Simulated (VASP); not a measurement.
Runs of VASP 6.6.1 on PbO. Symmetry: P4/nmm, No. 129, tetragonal system. The conventional cell has a = 3.974 Å, b = 3.974 Å, c = 5.022 Å, α = 90.00°, β = 90.00°, γ = 90.00°. Within 3.1 Å of Pb (site symmetry 4mm) lie 4 O at 2.31 Å. Within 3.1 Å of O (site symmetry -4m2) lie 4 Pb at 2.31 Å and 4 O at 2.81 Å. 

```csv
task,level,gap on the mesh (eV),pressure (GPa),largest force (eV/Å)
electric field gradients,PBE,1.51,4.9,0.50
single point,PBE,1.51,4.9,0.50
single point,PBE+D3(BJ),1.51,3.0,0.51
electric field gradients,r2SCAN,(a),2.1,0.19
```

Alike in all rows: potentials or basis VASP PAW PBE potentials, release 64 (Pb_d, O); no spin polarisation; cell as given; k mesh 7 × 7 × 6; cutoff (eV) 520; smearing fermi-dirac 0.03 eV.

Task: Fill in the values left out.

Result: (a) 1.81.

Caveats: spin-orbit coupling is left out, which moves the levels of the heavy elements; the cell stands under pressure (at least some runs); the PAW data sets were made with another functional, which shifts forces and pressure a little (at least some runs).

A k mesh can miss the band edges, and the runs leave out spin-orbit coupling on Pb.

Cost: 4 timed runs behind this (inputs of 4 atoms) needed 81 s to 5 min of wall time each, on one MPI rank of AMD EPYC 7R13 (Zen 3). For example: PBE+D3(BJ) single point, 81 s; PBE single point, 83 s. Launch command: `mpirun -np 1 vasp_std > vasp.out`. This isn't a like-for-like benchmark. The hosts were shared with other jobs, which can slow a run.
